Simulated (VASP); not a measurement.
# Si16O31 (a cell with a defect) in VASP: a series of runs, part 2 of 2

VASP 6.6.1.

## (3) Single point, PBE

File INCAR:

```
SYSTEM = Si16O31
ALGO = Normal ; EDIFF = 1E-6
ENCUT = 520 ; GGA = PE
GGA_COMPAT = .FALSE. ; ISIF = 2
ISMEAR = -1 ; LASPH = .TRUE.
LCHARG = .TRUE. ; LELF = .TRUE.
LREAL = Auto ; LVHAR = .TRUE.
LWAVE = .FALSE. ; NBANDS = 154
NELM = 120 ; PREC = Accurate
SIGMA = 0.01
```

File KPOINTS:

```
k-points
0
G
  1 1 1
  0 0 0
```

File POSCAR:

```
Si16O31
1.0
   -5.0813926900      5.0813926900      7.0944098900
    5.0813926900     -5.0813926900      7.0944098900
    5.0813926900      5.0813926900     -7.0944098900
Si O
16 31
Direct
    0.1140613175      0.1064777486      0.7140692311
    0.1638425010      0.6201850198      0.2553825751
    0.5969321452      0.1167199551      0.2317337630
    0.6023602959      0.6167049121      0.7424011845
    0.4857286952      0.2303364676     -0.0305122495
    0.4650900968      0.7332940444      0.4715624584
    0.9770796150      0.2752194811      0.5107722540
    0.9892867979      0.7679419184      0.0175917430
    0.0379889744      0.2332290488      0.0077305434
    0.0067906508      0.7322010996      0.4854416818
    0.4999866366      0.2409775156      0.5091723781
    0.4962169173      0.7425277042      0.0096311295
    0.1311903880      0.1365432561      0.2890258217
    0.1219858466      0.6514990449      0.7747422121
    0.6498442718      0.1170094854      0.7605093778
    0.6237889958      0.6061456917      0.2468143640
    0.1066924813      0.1379435235      0.8840671739
    0.0746816273      0.6420687854      0.3598447957
    0.5509945005      0.2299568599      0.3749347490
    0.5458933558      0.7291880209      0.8738850940
   -0.0019383334      0.4657929070      0.6286499179
    0.0016310884      0.9536513788      0.1480408787
    0.5247972582      0.4156547156      0.1296298977
    0.5341111460      0.9288089103      0.6330921098
    0.3021942142      0.1592142913      0.7856098688
    0.5366329897      0.6436416348      0.5773881041
    0.7905905477      0.1786746254      0.3302892708
    0.7980361854      0.6588804286      0.8658295426
    0.3129459675      0.1280477128      0.3895147676
    0.3035571525      0.6492647654      0.8921812751
    0.8423204786      0.1448004877      0.8768081958
    0.8162900057      0.6374642436      0.3784883000
    0.1183153958      0.2174670396      0.1809042928
    0.1173739937      0.7339871693      0.6701786337
    0.6172741440      0.1780230854      0.6287747275
    0.5984260143      0.6581506076      0.1090467495
    0.0981124014      0.4251357803      0.0936650328
    0.0259416664      0.9159334212      0.5410506417
    0.5185707044      0.4268108756      0.6462763035
    0.5389311272      0.9313217791      0.1652977066
    0.0968295924      0.2498682426      0.4432667329
    0.0683202980      0.7619782504      0.9093018810
    0.6101672688      0.2271153021      0.9110930769
    0.5496103349      0.7081643039      0.3612007531
    0.5033663809      0.1211294671      0.0496040722
    1.0201115905      0.2106443046      0.6415364462
    1.0937119033      0.7069220936      0.1467066773
```

Potentials or basis: VASP PAW PBE potentials, release 64 (Si, O).

Run with:

```bash
$ cat potpaw_PBE.64/Si/POTCAR potpaw_PBE.64/O/POTCAR > POTCAR
$ mpirun -np 1 vasp_gam > vasp.out
```

OUTCAR:

```text
SYSTEM = Si16O31
   EDIFF = 1E-6
   ENCUT = 520
   GGA = PE
   ISIF = 2
   ISMEAR = -1
   LASPH = .TRUE.
   LREAL = Auto
   NELM = 120
   PREC = Accurate

 ion  position               nearest neighbor table
   1  0.114  0.106  0.714-  17 1.63  46 1.63  38 1.63  25 1.63   5 3.07   9 3.09  10 3.10   7 3.12

   2  0.164  0.620  0.255-  47 1.63  18 1.64  37 1.65   6 2.49
   3  0.597  0.117  0.232-  27 1.62  40 1.63  45 1.63  19 1.63  12 3.10  11 3.11   5 3.11
   4  0.602  0.617  0.742-  39 1.63  26 1.63  20 1.63  28 1.63  12 3.09  11 3.11
   5  0.486  0.230  0.969-  23 1.62  43 1.63  45 1.63  25 1.63   1 3.07  15 3.10   3 3.11  16 3.12

   6  0.465  0.733  0.472-  26 1.64  44 1.64  24 1.65   2 2.49
   7  0.977  0.275  0.511-  27 1.62  41 1.63  21 1.63  46 1.63  14 3.11   1 3.12  13 3.13
   8  0.989  0.768  0.018-  42 1.62  47 1.63  28 1.63  22 1.63  13 3.06  14 3.10
   9  0.038  0.233  0.008-  33 1.62  17 1.63  31 1.63  37 1.63   1 3.09
  10  0.007  0.732  0.485-  34 1.62  18 1.63  38 1.63  32 1.63  14 3.09   1 3.10
  11  0.500  0.241  0.509-  35 1.62  39 1.63  19 1.63  29 1.63  13 3.06   3 3.11   4 3.11  15 3.11

[... 297 lines left out ...]
  band No.  band energies     occupation
      1     -19.6212      2.00000
      2     -19.2290      2.00000
      3     -19.2196      2.00000
      4     -19.2162      2.00000
      5     -19.0837      2.00000
      6     -18.7753      2.00000
[... 129 lines left out ...]
    136       8.2588      0.00000
    137       8.2877      0.00000
 [bands above 137 left out]

------------------------ aborting loop because EDIFF is reached ----------------------------------------

  FORCE on cell =-STRESS in cart. coord.  units (eV):
  Direction    XX          YY          ZZ          XY          YZ          ZX
  --------------------------------------------------------------------------------------
  -------------------------------------------------------------------------------------
  Total       -0.7651498     -5.5724053     -0.7703392      1.4440838     -5.2207778     -0.8027288
  in kB       -1.6730745    -12.1846060     -1.6844216      3.1576298    -11.4157384     -1.7552447
  external PRESSURE =      -5.1807007 kB  Pullay stress =       0.0000000 kB

 VOLUME and BASIS-vectors are now :
 -----------------------------------------------------------------------------
  energy-cutoff  :      520.00
  volume of cell :      732.73
      direct lattice vectors                 reciprocal lattice vectors
    -5.081392690  5.081392690  7.094409890     0.000000000  0.098398221  0.070478025
     5.081392690 -5.081392690  7.094409890     0.098398221  0.000000000  0.070478025
     5.081392690  5.081392690 -7.094409890     0.098398221  0.098398221  0.000000000

 POSITION                                       TOTAL-FORCE (eV/Angst)
 -----------------------------------------------------------------------------------
      3.58993      3.66700     -3.50131        -0.006034     -0.011409     -0.001415
      3.61655     -1.02116      3.75042        -0.006483      0.021294      0.027194
     -1.26262      3.61768      3.41893        -0.007476     -0.006765      0.000641
      3.84532      3.69954      3.38165        -0.008601     -0.002430      0.006323
      3.62860      6.22410     -1.79788        -0.000805     -0.003694      0.000059
      3.75904      1.03334      5.15637         0.001960     -0.034236     -0.016842
[... 39 lines left out ...]
      4.22807      2.29173     -2.91425        -0.010352      0.003216      0.005866
      3.86144     -2.37049      4.63923         0.003991     -0.005822      0.000130
 -----------------------------------------------------------------------------------
    total drift:                               -0.011409     -0.009752     -0.000748

  FREE ENERGIE OF THE ION-ELECTRON SYSTEM (eV)
  ---------------------------------------------------
  free  energy   TOTEN  =      -369.6857065607 eV

  energy  without entropy=     -369.6857065607  energy(sigma->0) =     -369.68570656
```

OSZICAR:

```text
N       E                     dE             d eps       ncg     rms          rms(c)
DAV:   1     0.232108860969E+04    0.23211E+04   -0.14641E+05   316   0.156E+03
DAV:   2    -0.209351565411E+03   -0.25304E+04   -0.24740E+04   382   0.376E+02
DAV:   3    -0.415501820960E+03   -0.20615E+03   -0.20520E+03   360   0.116E+02
DAV:   4    -0.419846648697E+03   -0.43448E+01   -0.43328E+01   368   0.182E+01
DAV:   5    -0.419936120416E+03   -0.89472E-01   -0.89389E-01   368   0.251E+00    0.564E+01
DAV:   6    -0.369570212473E+03    0.50366E+02   -0.22776E+02   344   0.364E+01    0.261E+01
DAV:   7    -0.369686967865E+03   -0.11676E+00   -0.59535E+00   392   0.564E+00    0.994E+00
DAV:   8    -0.369636054309E+03    0.50914E-01   -0.32675E-01   368   0.200E+00    0.384E+00
DAV:   9    -0.369674119569E+03   -0.38065E-01   -0.15276E-01   344   0.129E+00    0.704E-01
DAV:  10    -0.369682781056E+03   -0.86615E-02   -0.90345E-03   352   0.259E-01    0.353E-01
DAV:  11    -0.369685593919E+03   -0.28129E-02   -0.29162E-03   328   0.214E-01    0.539E-02
DAV:  12    -0.369685689295E+03   -0.95376E-04   -0.42675E-04   368   0.741E-02    0.418E-02
DAV:  13    -0.369685708534E+03   -0.19239E-04   -0.22487E-04   344   0.513E-02    0.298E-02
DAV:  14    -0.369685708686E+03   -0.15203E-06   -0.56790E-05   368   0.318E-02    0.174E-02
DAV:  15    -0.369685707235E+03    0.14512E-05   -0.25134E-05   344   0.190E-02    0.441E-03
DAV:  16    -0.369685706561E+03    0.67430E-06   -0.28728E-06   280   0.795E-03
   1 F= -.36968571E+03 E0= -.36968571E+03  d E =-.304695E-11
```

It took 10 min on 1 thread of Intel Xeon 8259CL, shared host; peak memory 0.92 GiB.

What came out:

```yaml
Free_energy: -369.6857 eV
Pressure: -0.5 GPa
Largest_force: 0.038 eV/Å
Band_gap_on_the_k_mesh: 5.63 eV
```

Forces on the atoms (eV/Å):
```
Si  -0.006 -0.011 -0.001
Si  -0.006  0.021  0.027
Si  -0.007 -0.007  0.001
Si  -0.009 -0.002  0.006
Si  -0.001 -0.004  0.000
Si   0.002 -0.034 -0.017
Si   0.015 -0.012 -0.002
Si  -0.002  0.000 -0.018
Si   0.000  0.011 -0.006
Si  -0.018 -0.002 -0.001
Si   0.001  0.009  0.004
Si  -0.004  0.011 -0.003
Si   0.020  0.000  0.005
Si   0.015 -0.002  0.003
Si  -0.008  0.022  0.006
Si   0.005  0.013 -0.006
O   -0.001 -0.008  0.007
O    0.009  0.001  0.009
O   -0.007  0.005 -0.009
O   -0.001  0.001 -0.008
O   -0.002  0.009  0.008
O    0.000  0.002  0.001
O   -0.009  0.000  0.006
O   -0.002 -0.002  0.006
O    0.006  0.001 -0.004
O    0.009  0.002 -0.004
O    0.005  0.000 -0.008
O    0.009 -0.004  0.000
O   -0.002 -0.001  0.003
O    0.005 -0.007  0.008
O    0.007 -0.001  0.009
O    0.005 -0.004  0.011
O   -0.003 -0.003 -0.011
O   -0.006 -0.005 -0.005
O    0.005 -0.008 -0.008
O    0.006 -0.003 -0.003
O    0.001  0.007 -0.004
O    0.002  0.006  0.000
O   -0.005  0.001  0.005
O   -0.007 -0.003  0.004
O   -0.004 -0.003 -0.010
O   -0.007  0.002 -0.006
O   -0.006  0.000 -0.007
O   -0.004  0.000 -0.002
O    0.006  0.004  0.008
O   -0.010  0.003  0.006
O    0.004 -0.006  0.000
```

Caveat: the k points lie up to 0.76 Å⁻¹ apart.
